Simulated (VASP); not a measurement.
Write the native input for VASP 6.6.1 that does the following.

- Task: single point
- Functional: PBE
- Dispersion: D3(BJ)
- Potentials or basis: VASP PAW PBE potentials, release 64 (Zn, O)
- Cutoff: 520 eV
- k mesh: 2 × 2 × 2
- Occupations: fermi-dirac, width 0.05 eV
- Spin: no spin polarisation
- Dipole correction: no
- Further INCAR settings: LREAL = Auto; ALGO = Normal; EDIFF = 1e-06; NBANDS = 92

The structure of Zn9O8 (a cell with a defect) lies in POSCAR:

```
Zn9O8
1.0
   -3.2533000000     -5.6348810000      0.0000000000
    4.8799500000     -2.8174400000      0.0000000000
    0.0000000000      0.0000000000      5.2073000000
Zn O
9 8
Direct
    0.5146041845      0.3485295230      0.0029705775
    0.5187394528      0.6550195897      0.5119811125
    0.2820751086      0.8899731844      0.0929267862
    0.2384549297      0.2159154274      0.5105927741
    0.0038726026      0.3124356719     -0.0730098913
   -0.0352955504      0.5870396765      0.3685442959
    0.7473800379      0.8552886552     -0.0086529262
    0.7415346331      0.1451368846      0.4776414266
    0.1780962207      0.6382814820      0.7093493118
    0.5056398088      0.3364288414      0.3754744090
    0.4934008479      0.6809315843      0.8995964943
    0.2829162703      0.8727735304      0.4541857695
    0.2776116718      0.1685404681      0.8897382091
   -0.0157323303      0.2461498086      0.2948627564
    0.0191531378      0.7121510347      1.0132129451
    0.7445432443      0.8153808422      0.3749137112
    0.7411907299      0.1709893957      0.8482371384
```

These files were run (other wordings do the same):

INCAR

```
SYSTEM = Zn9O8
ALGO = Normal
EDIFF = 1E-6
ENCUT = 520
GGA = PE
ISIF = 2
ISMEAR = -1
IVDW = 12
LASPH = .TRUE.
LCHARG = .FALSE.
LREAL = Auto
LWAVE = .FALSE.
NBANDS = 92
NELM = 80
PREC = Accurate
SIGMA = 0.05
```

KPOINTS

```
k-points
0
G
  2 2 2
  0 0 0
```

Potentials or basis: VASP PAW PBE potentials, release 64 (Zn, O).

The run is started by

```sh
$ cat potpaw_PBE.64/Zn/POTCAR potpaw_PBE.64/O/POTCAR > POTCAR
$ mpirun -np 1 vasp_std > vasp.out
```

Results of the run:

```yaml
Pressure: 14.9 GPa
Largest_force: 0.095 eV/Å
Band_gap_on_the_k_mesh: 0.68 eV
Dispersion_energy_per_atom: -0.252 eV
```

Caveat: the k points lie up to 0.60 Å⁻¹ apart.

Wall time 4 min on 1 thread of Intel(R) Xeon(R) Platinum 8259CL CPU @ 2.50GHz (Skylake/Cascade Lake), with other jobs on the host, peak memory 0.33 GiB.
